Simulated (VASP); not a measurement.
A run of VASP 6.6.1 is set up as follows.

The input INCAR:

```
SYSTEM = Cd
ALGO     = Normal         ! electronic algorithm
EDIFF    = 1E-7           ! SCF threshold, eV
ENCUT    = 520            ! plane-wave cutoff, eV
GGA      = PE             ! functional
GGA_COMPAT= .FALSE.      
ISIF     = 2              ! what is computed and relaxed
ISMEAR   = -1             ! smearing method
LASPH    = .TRUE.         ! aspherical terms in the spheres
LCHARG   = .FALSE.        ! write CHGCAR
LORBIT   = 11             ! projections on sites
LORBMOM  = .TRUE.       
LREAL    = .FALSE.        ! projectors in reciprocal space
LSORBIT  = .TRUE.         ! spin-orbit coupling
LWAVE    = .FALSE.        ! write WAVECAR
MAGMOM   = 0 0 0          ! initial moments
NBANDS   = 23             ! bands
NELM     = 150            ! most SCF steps
PREC     = Accurate       ! precision mode
SIGMA    = 0.05           ! smearing width, eV
```

File KPOINTS:

```
k-points
0
G
  16 16 16
  0 0 0
```

The input POSCAR:

```
Cd
1.0
    0.0000000000      2.2513320738      2.2513320738
    2.2513320738      0.0000000000      2.2513320738
    2.2513320738      2.2513320738      0.0000000000
Cd
1
Direct
    0.0000000000      0.0000000000      0.0000000000
```

Potentials or basis: VASP PAW PBE potentials, release 64 (Cd).

Command:

```sh
$ cat potpaw_PBE.64/Cd/POTCAR > POTCAR
$ mpirun -np 1 vasp_ncl > vasp.out
```

(1) What does it give for the pressure?

(2) Predict the net moment.

## Answers

(1) 0.3 GPa.

(2) 0.00 μB per cell.

The PBE single point with spin-orbit coupling behind this needed 64 s (wall time) on one MPI rank of Intel Xeon Platinum 8488C (Sapphire Rapids). The host was shared with other jobs.
